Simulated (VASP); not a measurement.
PaH2:

```
Pa H
1.0
     0.00000    2.64521    2.64521
     2.64521    0.00000    2.64521
     2.64521    2.64521    0.00000
Pa H
1 2
Direct
  0.00000 0.00000 0.00000
  0.25000 0.25000 0.25000
  0.75000 0.75000 0.75000
```

Base run:

```yaml
Program: VASP 6.6.1
Functional: PBE
Potentials_or_basis: VASP PAW PBE potentials, release 64 (Pa, H)
Cutoff: 520 eV
k_mesh: 12 × 12 × 12
Occupations: gaussian, width 0.05 eV
Spin: non-collinear spin, typed start, spin-orbit coupling
Starting_moments: "[[1.155, 1.155, 1.155], [0.0, 0.0, 0.0], [0.0, 0.0, 0.0]] μB"
```

Its results: net moment 0.93 μB per cell.

The run is repeated on the same cell with these changes: spin from non-collinear spin, typed start, spin-orbit coupling to collinear spin; moments at the start from [1.16, 1.16, 1.16, 0.0, 0.0, 0.0, 0.0, 0 to [0.66, 0.0, 0.0]. What comes out?

Net moment 1.06 μB per cell; site moments Pa +0.89; H -0.00 μB.

Cost: of two timed runs behind this (inputs of 3 atoms), the shorter needed 3.6 min of wall time and the longer 33 min, on one MPI rank of Intel Xeon Platinum 8124M (Skylake/Cascade Lake) or Intel Xeon Platinum 8259CL (Skylake/Cascade Lake). The hosts were shared, so the times are rough.
